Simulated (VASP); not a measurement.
A run of VASP 6.6.1 is set up as follows.

The input POSCAR:

```
Fe
1.0
   -1.3981599773      1.3981599773      1.3981599773
    1.3981599773     -1.3981599773      1.3981599773
    1.3981599773      1.3981599773     -1.3981599773
Fe
1
Direct
    0.0000000000      0.0000000000      0.0000000000
```

INCAR.step1

```
ALGO = Normal
EDIFF = 1E-5
ENCUT = 520
GGA = PE
GGA_COMPAT = False
ISIF = 2
ISMEAR = -1
LASPH = True
LCHARG = False
LREAL = False
LWAVE = True
NBANDS = 10
NELM = 120
PREC = Accurate
SIGMA = 0.1
```

Contents of INCAR.step2:

```
ALGO = Normal
EDIFF = 1E-6
ENCUT = 520
GGA = PE
GGA_COMPAT = False
HFSCREEN = 0.2079
ISIF = 2
ISMEAR = -1
ISTART = 1
LASPH = True
LCHARG = False
LHFCALC = True
LREAL = False
LWAVE = False
NBANDS = 10
NELM = 120
PREC = Accurate
PRECFOCK = Normal
SIGMA = 0.1
```

Contents of KPOINTS:

```
k-points
0
Gamma
  6 6 6
```

Potentials or basis: VASP PAW PBE potentials, release 64 (Fe).

The run is started by

```sh
$ cat potpaw_PBE.64/Fe/POTCAR > POTCAR
$ cp INCAR.step1 INCAR
$ mpirun -np 1 vasp_std > vasp.out
$ cp INCAR.step2 INCAR
$ mpirun -np 1 vasp_std > vasp.out
```

Problem. Estimate the pressure.

Solution. 1.8 GPa.

Problem. What does it give for the band gap on the k mesh?

Solution. Zero (bands 4 and 5 overlap by 2.44 eV).

Caveat: the k points lie up to 0.53 Å⁻¹ apart, too coarse for converged energies and pressures of a metal; the PAW data sets were made with another functional, which shifts forces and pressure a little; the run has no spin polarisation. Spin polarisation is off, so any magnetic state and its effect on volume and gap are missing.

Run time: the HSE06 single point behind this took 19 min on one MPI rank of Intel Xeon 8259CL. The host was shared with other jobs.
